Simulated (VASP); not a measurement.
# AlB5As6 (C2) in VASP: relaxation of cell and atoms with PBE

Aim: the relaxation of cell and atoms of AlB5As6 with PBE.

Everything below comes from runs of VASP 6.6.1. Logs are shortened: lines on timing, memory, paths and dates and some standing lists are left out, and cuts for length are marked.

## Step 1: The cell of the first run

Symmetry: C2, No. 5, monoclinic system. The conventional cell has a = 11.085 Å, b = 4.980 Å, c = 7.034 Å, α = 90.00°, β = 108.29°, γ = 90.00°. Al (site symmetry 2) has 4 As at 2.36 to 2.37 Å within 3.1 Å. B (site symmetry 2) has 4 As at 2.10 to 2.17 Å within 2.8 Å. B (site symmetry 1) has 4 As at 2.09 to 2.10 Å within 2.8 Å. Within 2.8 Å of B (site symmetry 1) lie 4 As at 2.11 to 2.15 Å. Within 2.8 Å of As (site symmetry 1) lie 3 B at 2.09 to 2.11 Å and 1 Al at 2.36 Å. As (site symmetry 1) has 3 B at 2.10 to 2.15 Å and 1 Al at 2.37 Å within 2.8 Å. As (site symmetry 1) has 4 B at 2.09 to 2.17 Å within 2.8 Å.

## Step 2: Relaxation of cell and atoms, PBE

Input file INCAR:

```
ALGO     = Normal         # electronic algorithm
EDIFF    = 1E-7           # SCF threshold, eV
EDIFFG   = -0.01          # ionic threshold
ENCUT    = 500            # plane-wave cutoff, eV
GGA      = PE             # functional
GGA_COMPAT= False        
IBRION   = 2              # ionic algorithm
ISIF     = 3              # what is computed and relaxed
ISMEAR   = 0              # smearing method
LASPH    = True           # aspherical terms in the spheres
LCHARG   = False          # write CHGCAR
LREAL    = False          # projectors in reciprocal space
LWAVE    = False          # write WAVECAR
NELM     = 120            # most SCF steps
NELMIN   = 4            
NSW      = 100            # ionic steps
PREC     = Accurate       # precision mode
SIGMA    = 0.02           # smearing width, eV
```

Input file KPOINTS:

```
k-points
0
Gamma
  6 6 4
```

Input file POSCAR:

```
AlB5As6
1.0
    5.5426962617     -2.4901765178      0.0000000000
    5.5426962617      2.4901765178      0.0000000000
   -2.2074543887      0.0000000000      6.6788831503
Al B As
1 5 6
Direct
    0.9959491533      0.0040508467      0.0000000000
    0.0070956426      0.9929043574      0.5000000000
    0.3296697527      0.3293666664      0.6563378185
    0.6655277935      0.6689979265      0.8251701164
    0.3310020735      0.3344722065      0.1748298836
    0.6706333336      0.6703302473      0.3436621815
    0.2785059109      0.7269758595      0.2714810330
    0.2730241405      0.7214940891      0.7285189670
    0.5351827431      0.0989615714      0.9056228167
    0.9010384286      0.4648172569      0.0943771833
    0.5878632863      0.0754922587      0.4196331967
    0.9245077413      0.4121367137      0.5803668033
```

Potentials or basis: VASP PAW PBE potentials, release 64 (Al, B, As).

Started as:

```
$ cat potpaw_PBE.64/Al/POTCAR potpaw_PBE.64/B/POTCAR potpaw_PBE.64/As/POTCAR > POTCAR
$ mpirun -np 1 vasp_std > vasp.out
```

OUTCAR:

```text
EDIFF = 1E-7
   EDIFFG = -0.01
   ENCUT = 500
   GGA = PE
   IBRION = 2
   ISIF = 3
   ISMEAR = 0
   LASPH = True
   LREAL = False
   NELM = 120
   NELMIN = 4
   NSW = 100
   PREC = Accurate

 ion  position               nearest neighbor table
   1  0.996  0.004  0.000-   7 2.36   8 2.36   9 2.37  10 2.37
   2  0.007  0.993  0.500-   7 2.10   8 2.10  11 2.17  12 2.17
   3  0.330  0.329  0.656-  12 2.09   8 2.09  11 2.10   9 2.10
   4  0.666  0.669  0.825-   9 2.11   8 2.11  10 2.15  12 2.15
   5  0.331  0.334  0.175-  10 2.11   7 2.11   9 2.15  11 2.15
   6  0.671  0.670  0.344-  11 2.09   7 2.09  12 2.10  10 2.10
   7  0.279  0.727  0.271-   6 2.09   2 2.10   5 2.11   1 2.36
   8  0.273  0.721  0.729-   3 2.09   2 2.10   4 2.11   1 2.36
   9  0.535  0.099  0.906-   3 2.10   4 2.11   5 2.15   1 2.37
  10  0.901  0.465  0.094-   6 2.10   5 2.11   4 2.15   1 2.37
  11  0.588  0.075  0.420-   6 2.09   3 2.10   5 2.15   2 2.17
  12  0.925  0.412  0.580-   3 2.09   6 2.10   4 2.15   2 2.17

  LATTYP: Found a base centered monoclinic cell.
 ALAT       =    11.0853925234
 B/A-ratio  =     0.4492716902
 C/A-ratio  =     0.6345491110
 COS(beta)  =    -0.3138162461

  Lattice vectors:

 A1 = (   5.5426962617,  -2.4901765178,   0.0000000000)
 A2 = (   5.5426962617,   2.4901765178,   0.0000000000)
 A3 = (  -2.2074543887,   0.0000000000,   6.6788831503)

Analysis of symmetry for initial positions (statically):
=====================================================================
 Subroutine PRICEL returns:
 Original cell was already a primitive cell.

 Routine SETGRP: Setting up the symmetry group for a
 base centered monoclinic supercell.

 Subroutine GETGRP returns: Found  2 space group operations
 (whereof  2 operations were pure point group operations)
 out of a pool of  4 trial point group operations.

The static configuration has the point symmetry C_2 .

Analysis of symmetry for dynamics (positions and initial velocities):
=====================================================================
 Subroutine PRICEL returns:
 Original cell was already a primitive cell.

 Routine SETGRP: Setting up the symmetry group for a
 base centered monoclinic supercell.

 Subroutine GETGRP returns: Found  2 space group operations
 (whereof  2 operations were pure point group operations)
 out of a pool of  4 trial point group operations.

The dynamic configuration has the point symmetry C_2 .

 Subroutine INISYM returns: Found  2 space group operations
 (whereof  2 operations are pure point group operations),
 and found     1 'primitive' translations

----------------------------------------------------------------------------------------

                                     Primitive cell

  volume of cell :     184.3678

  direct lattice vectors                    reciprocal lattice vectors
     5.542696262 -2.490176518  0.000000000     0.090208804 -0.200788979  0.029815138
     5.542696262  2.490176518  0.000000000     0.090208804  0.200788979  0.029815138
    -2.207454389  0.000000000  6.678883150     0.000000000  0.000000000  0.149725632

  length of vectors
     6.076385516  6.076385516  7.034225971     0.222132359  0.222132359  0.149725632

  position of ions in fractional coordinates (direct lattice)
     0.995949153  0.004050847  0.000000000
     0.007095643  0.992904357  0.500000000
     0.329669753  0.329366666  0.656337818
     0.665527793  0.668997926  0.825170116
     0.331002074  0.334472207  0.174829884
     0.670633334  0.670330247  0.343662182
     0.278505911  0.726975860  0.271481033
     0.273024140  0.721494089  0.728518967
     0.535182743  0.098961571  0.905622817
     0.901038429  0.464817257  0.094377183
     0.587863286  0.075492259  0.419633197
     0.924507741  0.412136714  0.580366803

  ion indices of the primitive-cell ions
   primitive index   ion index
                 1           1
                 2           2
                 3           3
                 4           4
                 5           5
                 6           6
                 7           7
                 8           8
                 9           9
                10          10
                11          11
                12          12

----------------------------------------------------------------------------------------

 KPOINTS: k-points

Automatic generation of k-mesh.
 Grid dimensions read from file:
 generate k-points for:    6    6    4

 Generating k-lattice:

  Cartesian coordinates                     Fractional coordinates (reciprocal lattice)
     0.015034801 -0.033464830  0.004969190     0.166666667 -0.000000000  0.000000000
     0.015034801  0.033464830  0.004969190    -0.000000000  0.166666667  0.000000000
     0.000000000  0.000000000  0.037431408     0.000000000  0.000000000  0.250000000

  Length of vectors
     0.037022060  0.037022060  0.037431408

  Shift w.r.t. Gamma in fractional coordinates (k-lattice)
     0.000000000  0.000000000  0.000000000

 Subroutine IBZKPT returns following result:
 ===========================================

 Found     47 irreducible k-points:

 Following reciprocal coordinates:
            Coordinates               Weight
  0.000000  0.000000  0.000000      1.000000
  0.166667  0.000000  0.000000      4.000000
  0.333333  0.000000  0.000000      4.000000
  0.500000  0.000000 -0.000000      2.000000
  0.166667  0.166667  0.000000      2.000000
  0.333333  0.166667 -0.000000      4.000000
[... 16 lines left out ...]
 -0.333333  0.166667  0.250000      4.000000
 -0.166667  0.166667  0.250000      4.000000
 [... further k-points ...]
   k-points           NKPTS =     47   k-points in BZ     NKDIM =     47   number of bands    NBANDS=     31
   number of dos      NEDOS =    301   number of ions     NIONS =     12
   total plane-waves  NPLWV = 124416
   dimension x,y,z NGX =    48 NGY =   48 NGZ =   54
   dimension x,y,z NGXF=    96 NGYF=   96 NGZF=  108
   ions per type =               1   5   6
   NGX,Y,Z   is equivalent  to a cutoff of  13.13, 13.13, 12.76 a.u.
   NGXF,Y,Z  is equivalent  to a cutoff of  26.26, 26.26, 25.52 a.u.
 SYSTEM =  unknown system
   PREC   = accura    normal or accurate (medium, high low for compatibility)
   ISTART =      0    job   : 0-new  1-cont  2-samecut
   ICHARG =      2    charge: 1-file 2-atom 10-const
   ISPIN  =      1    spin polarized calculation?
   LNONCOLLINEAR =      F non collinear calculations
   LSORBIT =      F    spin-orbit coupling
   LASPH  =      T    aspherical Exc in radial PAW
   ENCUT  =  500.0 eV  36.75 Ry    6.06 a.u.  11.08 11.08 12.83*2*pi/ulx,y,z
   NELM   =    120;   NELMIN=  4; NELMDL= -5     # of ELM steps
   EDIFF  = 0.1E-06   stopping-criterion for ELM
   LREAL  =      F    real-space projection
   EDIFFG = -.1E-01   stopping-criterion for IOM
   NSW    =    100    number of steps for IOM
   IBRION =      2    ionic relax: 0-MD 1-quasi-New 2-CG
   NFREE  =      1    steps in history (QN), initial steepest desc. (CG)
   ISIF   =      3    stress and relaxation
   ISYM   =      2    0-nonsym 1-usesym 2-fastsym
   POTIM  = 0.5000    time-step for ionic-motion
   TEBEG  =    0.0;   TEEND  =   0.0 temperature during run
   PSTRESS=    0.0 pullay stress
   NELECT =      48.0000    total number of electrons
   NUPDOWN=      -1.0000    fix difference up-down
   EMIN   =  10.00;   EMAX   =-10.00  energy-range for DOS
   EFERMI =   0.00;   METHOD = LEGACY
   ISMEAR =     0;   SIGMA  =   0.02  broadening in eV -4-tet -1-fermi 0-gaus
   EFERMI_NEDOS =   21; number of points for ismear=-14 and -15
   IALGO  =     38    algorithm
   IMIX   =      4    mixing-type and parameters
     AMIX     =   0.40;   BMIX     =  1.00
     AMIX_MAG =   1.60;   BMIX_MAG =  1.00
  volume/ion in A,a.u.               =      15.36       103.68
  Fermi-wavevector in a.u.,A,eV,Ry     =   1.045346  1.975418 14.867754  1.092749
  Thomas-Fermi vector in A             =   2.180138
   LORBIT       =      0    0 simple, 1 ext, 2 COOP (PROOUT), +10 PAW based schemes
   GGA     = PE    functional components
   LHFCALC =     F    Hartree Fock is set to
   AEXX    =    0.0000 exact exchange contribution
   IVDW    =     0    specifies the selected vdW correction
   LEPSILON=     F    determine dielectric tensor
   LRPA    =     F    only Hartree local field effects (RPA)
 conjugate gradient relaxation of ions
 non-spin polarized calculation
 Gauss-broadening in eV      SIGMA  =   0.02
  energy-cutoff  :      500.00
  volume of cell :      184.37
 maximum number of plane-waves:      4712
 NGX is ok and might be reduce to    48

--------------------------------------- Ionic step        1  -------------------------------------------

 number of electron      48.0000000 magnetization

 Free energy of the ion-electron system (eV)
  ---------------------------------------------------
  ext. energy  EPLUGINS =         0.00000000
  ---------------------------------------------------
  free energy    TOTEN  =       -65.01163036 eV

  energy without entropy =      -65.01163036  energy(sigma->0) =      -65.01163036

------------------------ aborting loop because EDIFF is reached ----------------------------------------

  FORCE on cell =-STRESS in cart. coord.  units (eV):
  Direction    XX          YY          ZZ          XY          YZ          ZX
  --------------------------------------------------------------------------------------
  -------------------------------------------------------------------------------------
  Total        0.6198204      0.5405853      0.6221085      0.0000000      0.0000000      0.0207892
  in kB        5.3863104      4.6977488      5.4061946      0.0000000      0.0000000      0.1806605
  external PRESSURE =       5.1634179 kB  Pullay stress =       0.0000000 kB
[... 215 lines left out ...]
  energy  without entropy=      -65.0132068426  energy(sigma->0) =      -65.01320684

--------------------------------------- Ionic step        6  -------------------------------------------

 number of electron      48.0000000 magnetization

 Free energy of the ion-electron system (eV)
  ---------------------------------------------------
  ext. energy  EPLUGINS =         0.00000000
  ---------------------------------------------------
  free energy    TOTEN  =       -65.01322372 eV

  energy without entropy =      -65.01322372  energy(sigma->0) =      -65.01322372

 E-fermi :   5.7050     XC(G=0): -10.1615

 val. band max:        5.6176574782   @ k =   0.0000   0.0000   0.0000
 cond. band min:       6.6303246389   @ k =   0.0000   0.0000   0.0000
 fundamental gap:      1.0126671607
 Fermi energy:         5.7049755135

 k-point     1 :       0.0000    0.0000    0.0000
  band No.  band energies     occupation
      1      -9.0947      2.00000
      2      -6.6868      2.00000
      3      -6.5555      2.00000
      4      -5.7805      2.00000
      5      -5.7232      2.00000
      6      -5.3930      2.00000
[... 805 lines left out ...]
     30       9.2837      0.00000
     31       9.3928      0.00000

 [... further k-points ...]

------------------------ aborting loop because EDIFF is reached ----------------------------------------

  FORCE on cell =-STRESS in cart. coord.  units (eV):
  Direction    XX          YY          ZZ          XY          YZ          ZX
  --------------------------------------------------------------------------------------
  -------------------------------------------------------------------------------------
  Total        0.0202237     -0.0058721     -0.0228610      0.0000000      0.0000000      0.0097888
  in kB        0.1749491     -0.0507976     -0.1977633      0.0000000      0.0000000      0.0846803
  external PRESSURE =      -0.0245373 kB  Pullay stress =       0.0000000 kB
[... 27 lines left out ...]
  FREE ENERGIE OF THE ION-ELECTRON SYSTEM (eV)
  ---------------------------------------------------
  free  energy   TOTEN  =       -65.0132237157 eV

  energy  without entropy=      -65.0132237157  energy(sigma->0) =      -65.01322372

 reached required accuracy - stopping structural energy minimisation
```

It took 30 min on 1 thread of Intel Xeon 8259CL, shared host; peak memory 0.51 GiB.

What came out:

```yaml
Free_energy: -65.0132 eV
Relaxed_volume: 15.43 Å³/atom
Relaxed_cell: a = 6.086 Å, b = 6.086 Å, c = 7.047 Å, α = 106.63°, β = 106.63°, γ = 48.37°
Space_group_after_relaxing_to_0.1_Å: C2 (No. 5)
Energy_gained_by_relaxing: 0.1 meV/atom
Ionic_steps: 6
Pressure_after_relaxing: 0.0 GPa
Largest_force_after_relaxing: 0.010 eV/Å
Band_gap_on_the_k_mesh: 1.01 eV
```

Forces in eV/Å, atoms in the order of the input:
```
Al   0.000  0.007  0.000
B    0.000  0.001  0.000
B    0.007 -0.006  0.003
B   -0.005 -0.004  0.005
B    0.005 -0.004 -0.005
B   -0.007 -0.006 -0.003
As   0.003 -0.004 -0.002
As  -0.003 -0.004  0.002
As   0.002  0.005 -0.001
As  -0.002  0.005  0.001
As   0.003  0.004 -0.001
As  -0.003  0.004  0.001
```

The path:
```
step  energy change (eV)  largest force (eV/Å)  pressure (GPa)  volume (Å³)
   1              0.0000                0.0399            0.52       184.37
   2             -0.0010                0.0245           -0.31       185.69
   3             -0.0015                0.0175           -0.01       185.21
   4             -0.0015                0.0171           -0.02       185.23
   5             -0.0016                0.0102           -0.01       185.22
   6             -0.0016                0.0098            0.00       185.21
```

Final structure:
```
Al B As
1.0
     5.55152   -2.49303    0.00006
     5.55152    2.49303    0.00006
    -2.21089    0.00000    6.69097
Al B As
1 5 6
Direct
  0.99584 0.00416 0.00000
  0.00738 0.99262 0.50000
  0.32982 0.32938 0.65650
  0.66542 0.66911 0.82542
  0.33089 0.33458 0.17458
  0.67062 0.67018 0.34350
  0.27799 0.72725 0.27127
  0.27275 0.72201 0.72873
  0.53529 0.09866 0.90568
  0.90134 0.46471 0.09432
  0.58793 0.07528 0.41935
  0.92472 0.41207 0.58065
```
